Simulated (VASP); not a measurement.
# HgS (I-4m2) in VASP: notebook

Aim: see how the results for HgS move with the level of theory and the settings. Levels: HSE06, r2SCAN. Tasks: single point.

All numbers are computed with VASP 6.6.1; they aren't measurements. Logs are shortened: lines on timing, memory, paths and dates and some standing lists are left out, and cuts for length are marked.

## Step 1: The cell of the first run

The structure is tetragonal, space group I-4m2 (No. 119). The conventional cell has a = 4.383 Å, b = 4.383 Å, c = 5.930 Å, α = 90.00°, β = 90.00°, γ = 90.00°. Hg (site symmetry -4m2) has 4 S at 2.65 Å within 3.5 Å. S (site symmetry -4m2) has 4 Hg at 2.65 Å within 3.5 Å.

## Step 2: Single point, HSE06 (biaxial xy strain +4.5%)

The input, POSCAR:

```
HgS
1.0
    0.0000000000      3.0992127251      2.9651863042
    3.0992127251      0.0000000000      2.9651863042
    3.0992127251      3.0992127251      0.0000000000
Hg S
1 1
Direct
    0.0000000000      0.0000000000      0.0000000000
    0.2500000000      0.2500000000      0.2500000000
```

The input, INCAR.step1:

```
  ALGO = Normal
  EDIFF = 1E-5
  ENCUT = 400
  GGA = PE
  GGA_COMPAT = F
  ISIF = 2
  ISMEAR = -1
  LASPH = T
  LREAL = F
  LWAVE = T
  NBANDS = 16
  NELM = 120
  PREC = Accurate
  SIGMA = 0.02
```

The input, INCAR.step2:

```
  ALGO = Normal
  EDIFF = 1E-6
  ENCUT = 400
  GGA = PE
  GGA_COMPAT = F
  HFSCREEN = 0.2079
  ISIF = 2
  ISMEAR = -1
  ISTART = 1
  LASPH = T
  LCHARG = T
  LELF = T
  LHFCALC = T
  LREAL = F
  LVHAR = T
  LWAVE = F
  NBANDS = 16
  NELM = 120
  PREC = Accurate
  PRECFOCK = Normal
  SIGMA = 0.02
```

The input, KPOINTS:

```
k-points
0
Gamma
  6 6 6
```

Potentials or basis: VASP PAW PBE potentials, release 64 (Hg, S).

Started as:

```console
cat potpaw_PBE.64/Hg/POTCAR potpaw_PBE.64/S/POTCAR > POTCAR
cp INCAR.step1 INCAR
mpirun -np 1 vasp_std > vasp.out
cp INCAR.step2 INCAR
mpirun -np 1 vasp_std > vasp.out
```

OUTCAR:

```text
EDIFF = 1E-6
   ENCUT = 400
   GGA = PE
   HFSCREEN = 0.2079
   ISIF = 2
   ISMEAR = -1
   ISTART = 1
   LASPH = T
   LHFCALC = T
   LREAL = F
   NELM = 120
   PREC = Accurate
   PRECFOCK = Normal

 ion  position               nearest neighbor table
   1  0.000  0.000  0.000-   2 2.65   2 2.65   2 2.65   2 2.65
   2  0.250  0.250  0.250-   1 2.65   1 2.65   1 2.65   1 2.65

  LATTYP: Found a body centered tetragonal cell.
 ALAT       =     4.3829486685
 C/A-ratio  =     1.3530554558

  Lattice vectors:

 A1 = (   0.0000000000,  -3.0992127251,  -2.9651863042)
 A2 = (   0.0000000000,   3.0992127251,  -2.9651863042)
 A3 = (   3.0992127251,   0.0000000000,   2.9651863042)

Analysis of symmetry for initial positions (statically):
=====================================================================
 Subroutine PRICEL returns:
 Original cell was already a primitive cell.

 Routine SETGRP: Setting up the symmetry group for a
 body centered tetragonal supercell.

 Subroutine GETGRP returns: Found  8 space group operations
 (whereof  8 operations were pure point group operations)
 out of a pool of 16 trial point group operations.

The static configuration has the point symmetry D_2d.

Analysis of symmetry for dynamics (positions and initial velocities):
=====================================================================
 Subroutine PRICEL returns:
 Original cell was already a primitive cell.

 Routine SETGRP: Setting up the symmetry group for a
 body centered tetragonal supercell.

 Subroutine GETGRP returns: Found  8 space group operations
 (whereof  8 operations were pure point group operations)
 out of a pool of 16 trial point group operations.

The dynamic configuration has the point symmetry D_2d.

 Subroutine INISYM returns: Found  8 space group operations
 (whereof  8 operations are pure point group operations),
 and found     1 'primitive' translations

----------------------------------------------------------------------------------------

                                     Primitive cell

  volume of cell :      56.9619

  direct lattice vectors                    reciprocal lattice vectors
     0.000000000  3.099212725  2.965186304    -0.161331294  0.161331294  0.168623469
     3.099212725  0.000000000  2.965186304     0.161331294 -0.161331294  0.168623469
     3.099212725  3.099212725  0.000000000     0.161331294  0.161331294 -0.168623469

  length of vectors
     4.289224794  4.289224794  4.382948669     0.283706622  0.283706622  0.283706622

  position of ions in fractional coordinates (direct lattice)
     0.000000000  0.000000000  0.000000000
     0.250000000  0.250000000  0.250000000

  ion indices of the primitive-cell ions
   primitive index   ion index
                 1           1
                 2           2

----------------------------------------------------------------------------------------

 KPOINTS: k-points

Automatic generation of k-mesh.
 Grid dimensions read from file:
 generate k-points for:    6    6    6

 Generating k-lattice:

  Cartesian coordinates                     Fractional coordinates (reciprocal lattice)
    -0.026888549  0.026888549  0.028103911     0.166666667  0.000000000  0.000000000
     0.026888549 -0.026888549  0.028103911     0.000000000  0.166666667  0.000000000
     0.026888549  0.026888549 -0.028103911     0.000000000  0.000000000  0.166666667

  Length of vectors
     0.047284437  0.047284437  0.047284437

  Shift w.r.t. Gamma in fractional coordinates (k-lattice)
     0.000000000  0.000000000  0.000000000

 Subroutine IBZKPT returns following result:
 ===========================================

 Found     30 irreducible k-points:

 Following reciprocal coordinates:
            Coordinates               Weight
  0.000000  0.000000  0.000000      1.000000
  0.166667  0.000000  0.000000      8.000000
  0.333333  0.000000  0.000000      8.000000
  0.500000  0.000000  0.000000      4.000000
  0.166667  0.166667  0.000000      2.000000
  0.333333  0.166667  0.000000      8.000000
[... 16 lines left out ...]
  0.333333  0.000000  0.333333      4.000000
  0.500000  0.000000  0.333333     16.000000
 [... further k-points ...]
   k-points           NKPTS =     30   k-points in BZ     NKDIM =    216   number of bands    NBANDS=     16
   number of dos      NEDOS =    301   number of ions     NIONS =      2
   total plane-waves  NPLWV =  23520
   dimension x,y,z NGX =    28 NGY =   28 NGZ =   30
   dimension x,y,z NGXF=    56 NGYF=   56 NGZF=   60
   ions per type =               1   1
   NGX,Y,Z   is equivalent  to a cutoff of  10.85, 10.85, 11.38 a.u.
   NGXF,Y,Z  is equivalent  to a cutoff of  21.71, 21.71, 22.76 a.u.
 SYSTEM =  unknown system
   PREC   = accura    normal or accurate (medium, high low for compatibility)
   ISTART =      1    job   : 0-new  1-cont  2-samecut
   ICHARG =      0    charge: 1-file 2-atom 10-const
   ISPIN  =      1    spin polarized calculation?
   LNONCOLLINEAR =      F non collinear calculations
   LSORBIT =      F    spin-orbit coupling
   LASPH  =      T    aspherical Exc in radial PAW
   ENCUT  =  400.0 eV  29.40 Ry    5.42 a.u.   6.99  6.99  7.15*2*pi/ulx,y,z
   NELM   =    120;   NELMIN=  2; NELMDL=  0     # of ELM steps
   EDIFF  = 0.1E-05   stopping-criterion for ELM
   LREAL  =      F    real-space projection
   EDIFFG = 0.1E-04   stopping-criterion for IOM
   NSW    =      0    number of steps for IOM
   IBRION =     -1    ionic relax: 0-MD 1-quasi-New 2-CG
   NFREE  =      0    steps in history (QN), initial steepest desc. (CG)
   ISIF   =      2    stress and relaxation
   ISYM   =      3    0-nonsym 1-usesym 2-fastsym
   POTIM  = 0.5000    time-step for ionic-motion
   TEBEG  =    0.0;   TEEND  =   0.0 temperature during run
   PSTRESS=    0.0 pullay stress
   NELECT =      18.0000    total number of electrons
   NUPDOWN=      -1.0000    fix difference up-down
   EMIN   =  10.00;   EMAX   =-10.00  energy-range for DOS
   EFERMI =   0.00;   METHOD = LEGACY
   ISMEAR =    -1;   SIGMA  =   0.02  broadening in eV -4-tet -1-fermi 0-gaus
   EFERMI_NEDOS =   21; number of points for ismear=-14 and -15
   IALGO  =     38    algorithm
   IMIX   =      1    mixing-type and parameters
     AMIX     =   0.40;   BMIX     =  1.00
     AMIX_MAG =   1.60;   BMIX_MAG =  1.00
  volume/ion in A,a.u.               =      28.48       192.20
  Fermi-wavevector in a.u.,A,eV,Ry     =   1.115075  2.107186 16.917379  1.243392
  Thomas-Fermi vector in A             =   2.251676
   LORBIT       =      0    0 simple, 1 ext, 2 COOP (PROOUT), +10 PAW based schemes
   GGA     = PE    functional components
   LHFCALC =     T    Hartree Fock is set to
   PRECFOCK=normal    Normal, Fast or Accurate (Low or Medium for compatibility)
   ENCUT4O =  -1.0   cutoff for four orbital integrals eV
   NKREDX  =     1    reduce k-point grid by
   NKREDY  =     1    reduce k-point grid by
   NKREDZ  =     1    reduce k-point grid by
   AEXX    =    0.2500 exact exchange contribution
   HFSCREEN=    0.2079 screening length (either q_TF or 0.3 A-1)
   HFSCREENC=   0.2079 screening length for correlation (either q_TF or 0.3 A-1)
   ENCUTFOCK=  -1.0 apply spherical cutoff to Coloumb kernel
   IVDW    =     0    specifies the selected vdW correction
   LEPSILON=     F    determine dielectric tensor
   LRPA    =     F    only Hartree local field effects (RPA)
 non-spin polarized calculation
  energy-cutoff  :      400.00
  volume of cell :       56.96
 maximum number of plane-waves:      1050
  NGX = 24; NGY = 24; NGZ = 24

 number of electron      17.9999998 magnetization

 Free energy of the ion-electron system (eV)
  ---------------------------------------------------
  ext. energy  EPLUGINS =         0.00000000
  ---------------------------------------------------
  free energy    TOTEN  =        -5.81416812 eV

  energy without entropy =       -5.81410263  energy(sigma->0) =       -5.81413537

 E-fermi :   0.4699     XC(G=0):  -7.2384

 val. band max:        0.4075083005   @ k =   0.0000   0.0000   0.0000
 cond. band min:       0.5322008047   @ k =   0.0000   0.0000   0.0000
 fundamental gap:      0.1246925042
 Fermi energy:         0.4699206058

 k-point     1 :       0.0000    0.0000    0.0000
  band No.  band energies     occupation
      1     -13.2643      2.00000
      2      -7.0297      2.00000
      3      -7.0297      2.00000
      4      -7.0069      2.00000
      5      -6.3717      2.00000
      6      -6.3414      2.00000
[... 8 lines left out ...]
     15      12.7300      0.00000
     16      13.1904      0.00000

 k-point     2 :       0.1667    0.0000    0.0000
  band No.  band energies     occupation
      1     -13.1572      2.00000
      2      -6.9827      2.00000
      3      -6.9704      2.00000
      4      -6.9303      2.00000
      5      -6.3686      2.00000
      6      -6.3462      2.00000
[... 8 lines left out ...]
     15      11.9898      0.00000
     16      12.4928      0.00000

 k-point     3 :       0.3333    0.0000    0.0000
  band No.  band energies     occupation
      1     -12.9367      2.00000
      2      -6.9060      2.00000
      3      -6.8796      2.00000
      4      -6.5581      2.00000
      5      -6.3352      2.00000
      6      -6.3339      2.00000
[... 8 lines left out ...]
     15      12.3995      0.00000
     16      12.4730      0.00000

 k-point     4 :       0.5000    0.0000    0.0000
  band No.  band energies     occupation
      1     -12.8237      2.00000
      2      -6.8795      2.00000
      3      -6.8451      2.00000
      4      -6.3209      2.00000
      5      -6.3010      2.00000
      6      -6.0318      2.00000
[... 8 lines left out ...]
     15      13.4575      0.00000
     16      13.7216      0.00000
[... 324 lines left out ...]
 k-point    22 :      -0.3333    0.5000    0.1667
  band No.  band energies     occupation
      1     -12.6737      2.00000
      2      -6.7285      2.00000
      3      -6.6549      2.00000
      4      -6.4958      2.00000
      5      -6.3072      2.00000
      6      -5.7975      2.00000
[... 8 lines left out ...]
     15      14.0362      0.00000
     16      14.1767      0.00000

 k-point    23 :       0.3333    0.0000    0.3333
  band No.  band energies     occupation
      1     -12.8331      2.00000
      2      -6.8163      2.00000
      3      -6.7243      2.00000
      4      -6.6594      2.00000
      5      -6.3508      2.00000
      6      -6.2729      2.00000
[... 8 lines left out ...]
     15      13.2284      0.00000
     16      15.9439      0.00000

 k-point    24 :       0.5000    0.0000    0.3333
  band No.  band energies     occupation
      1     -12.7205      2.00000
      2      -6.7765      2.00000
      3      -6.6336      2.00000
      4      -6.5457      2.00000
      5      -6.2810      2.00000
      6      -6.0423      2.00000
[... 8 lines left out ...]
     15      13.6568      0.00000
     16      14.6033      0.00000

 [... further k-points ...]
[... 5 lines left out ...]
  --------------------------------------------------------------------------------------
  -------------------------------------------------------------------------------------
  Total       -1.6484402     -1.6484402     -1.2971735      0.0000000      0.0000000      0.0000000
  in kB      -46.3659362    -46.3659362    -36.4858022      0.0000000      0.0000000      0.0000000
  external PRESSURE =     -43.0725582 kB  Pullay stress =       0.0000000 kB

 VOLUME and BASIS-vectors are now :
 -----------------------------------------------------------------------------
  energy-cutoff  :      400.00
  volume of cell :       56.96
      direct lattice vectors                 reciprocal lattice vectors
     0.000000000  3.099212725  2.965186304    -0.161331294  0.161331294  0.168623469
     3.099212725  0.000000000  2.965186304     0.161331294 -0.161331294  0.168623469
     3.099212725  3.099212725  0.000000000     0.161331294  0.161331294 -0.168623469

 POSITION                                       TOTAL-FORCE (eV/Angst)
 -----------------------------------------------------------------------------------
      0.00000      0.00000      0.00000         0.000000      0.000000     -0.000000
      1.54961      1.54961      1.48259        -0.000000     -0.000000      0.000000
 -----------------------------------------------------------------------------------
    total drift:                                0.000002      0.000002     -0.000003

  FREE ENERGIE OF THE ION-ELECTRON SYSTEM (eV)
  ---------------------------------------------------
  free  energy   TOTEN  =        -5.8141681203 eV

  energy  without entropy=       -5.8141026276  energy(sigma->0) =       -5.81413537
```

Run time: 65 min. Hardware: 1 thread of Intel Xeon Platinum 8488C (Sapphire Rapids), shared host; peak memory 0.29 GiB.

What came out:

```yaml
Free_energy: -5.8142 eV
Pressure: -4.3 GPa
Band_gap_on_the_k_mesh: 0.12 eV, direct
```

Stress tensor (GPa, compression positive):
```
-4.64  0.00  0.00
 0.00 -4.64  0.00
 0.00  0.00 -3.65
```

Caveat: the cell differs from its parent crystal (biaxial xy strain +4.5%); the PAW data sets were made with another functional, which shifts forces and pressure a little; spin-orbit coupling is left out, which moves the levels of the heavy elements.

## Step 3: Single point, r2SCAN (biaxial xy strain +4.5%)

POSCAR is that of step 2.

The input, INCAR.step1:

```
SYSTEM = HgS
PREC = Accurate
ENCUT = 550
ISMEAR = -1
SIGMA = 0.02
LREAL = .FALSE.
LASPH = .TRUE.
NELM = 120
NBANDS = 16
GGA = PE
ALGO = Normal
EDIFF = 1E-5
LWAVE = .TRUE.
LCHARG = .FALSE.
GGA_COMPAT = .FALSE.
```

The input, INCAR.step2:

```
SYSTEM = HgS
PREC = Accurate
ENCUT = 550
EDIFF = 1E-6
ISMEAR = -1
SIGMA = 0.02
LREAL = .FALSE.
LASPH = .TRUE.
NELM = 120
ALGO = Normal
ISIF = 2
LWAVE = .FALSE.
LCHARG = .TRUE.
METAGGA = R2SCAN
LMIXTAU = .TRUE.
LELF = .TRUE.
LVHAR = .TRUE.
NBANDS = 16
ISTART = 1
GGA_COMPAT = .FALSE.
```

The input, KPOINTS:

```
regular mesh
0
G
  8 8 8
  0 0 0
```

Potentials or basis: VASP PAW PBE potentials, release 64 (Hg, S).

Started as:

```console
cat potpaw_PBE.64/Hg/POTCAR potpaw_PBE.64/S/POTCAR > POTCAR
cp INCAR.step1 INCAR
mpirun -np 1 vasp_std > vasp.out
cp INCAR.step2 INCAR
mpirun -np 1 vasp_std > vasp.out
```

Run time: 3.7 min. Hardware: 1 thread of Intel Xeon Platinum 8488C (Sapphire Rapids), shared host; peak memory 0.24 GiB.

Results (log left out):

```yaml
Free_energy: -57.6752 eV
Pressure: -4.1 GPa
Band_gap_on_the_k_mesh: 0.11 eV, direct
```

Stress tensor (GPa, compression positive):
```
-4.32  0.00  0.00
 0.00 -4.32  0.00
 0.00  0.00 -3.54
```

Levels at points of the mesh, in eV from the valence-band top:
```tsv
k point	band 5	band 6	band 7	band 8	band 9	band 10	band 11	band 12	band 13	band 14
(0.00, 0.00, 0.00)	-5.89	-5.86	-0.32	0.00	0.00	0.11	6.67	6.68	6.68	9.82
(0.50, 0.00, 0.00)	-5.82	-5.57	-4.70	-0.80	-0.67	1.83	7.04	7.16	7.48	10.42
(0.50, 0.50, 0.00)	-5.76	-5.49	-4.19	-1.93	-1.93	3.10	3.90	8.97	10.27	10.27
(0.50, 0.00, 0.50)	-5.77	-5.57	-4.41	-1.84	-1.74	3.41	4.04	8.64	10.13	10.54
```

Caveat: the cell differs from its parent crystal (biaxial xy strain +4.5%); the PAW data sets were made with another functional, which shifts forces and pressure a little; spin-orbit coupling is left out, which moves the levels of the heavy elements.
